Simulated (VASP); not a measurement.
Wanted: the native input for a VASP 6.6.1 run.

| Property | Result |
| --- | --- |
| Task | single point |
| Functional | PBEsol |
| Potentials or basis | VASP PAW PBE potentials, release 64 (Ti_sv, Al) |
| Cutoff | 520 eV |
| k mesh | 14 × 14 × 12 |
| Occupations | gaussian, width 0.15 eV |
| Spin | no spin polarisation |
| Dipole correction | no |
| Further INCAR settings | ALGO = Fast; EDIFF = 1e-06; NBANDS = 27 |

The structure of TiAl2 lies in POSCAR:

```
TiAl2
1.0
    1.9015755909     -5.8756197550      0.0000000000
    1.9015755909      5.8756197550      0.0000000000
    0.0000000000      0.0000000000      3.9724249782
Ti Al
2 4
Direct
    0.6562199823      0.3437800177      0.0000000000
    0.3437800177      0.6562199823      0.0000000000
    0.0000000000      0.0000000000      0.0000000000
    0.8270962381      0.1729037619      0.5000000000
    0.1729037619      0.8270962381      0.5000000000
    0.5000000000      0.5000000000      0.5000000000
```

This cell differs from its parent crystal: strain -0.025 along x and y, +0.000 along z.

These files were run (other wordings do the same):

INCAR

```
SYSTEM = TiAl2
PREC = Accurate ; ENCUT = 520
EDIFF = 1E-6 ; ISMEAR = 0
SIGMA = 0.15 ; LREAL = .False.
LASPH = .True. ; NELM = 100
ALGO = Fast ; ISIF = 2
LWAVE = .False. ; LCHARG = .False.
GGA = PS ; NBANDS = 27
```

KPOINTS

```
Automatic mesh
0
Gamma
  14 14 12
  0 0 0
```

Potentials or basis: VASP PAW PBE potentials, release 64 (Ti_sv, Al).

Launch:

```console
$ cat potpaw_PBE.64/Ti_sv/POTCAR potpaw_PBE.64/Al/POTCAR > POTCAR
$ mpirun -np 1 vasp_std > vasp.out
```

It gave:

The pressure is 6.7 GPa and the largest force is 0.150 eV/Å. The band gap on the k mesh is zero (bands 18 and 19 overlap by 1.57 eV).

Caveat: the cell differs from its parent crystal (strain -0.025 along x and y, +0.000 along z); the cell stands under pressure; the PAW data sets were made with another functional, which shifts forces and pressure a little.

It took 27 min on 1 thread of Intel(R) Xeon(R) 6975P-C (Granite Rapids), on a shared host, peak memory 0.85 GiB.
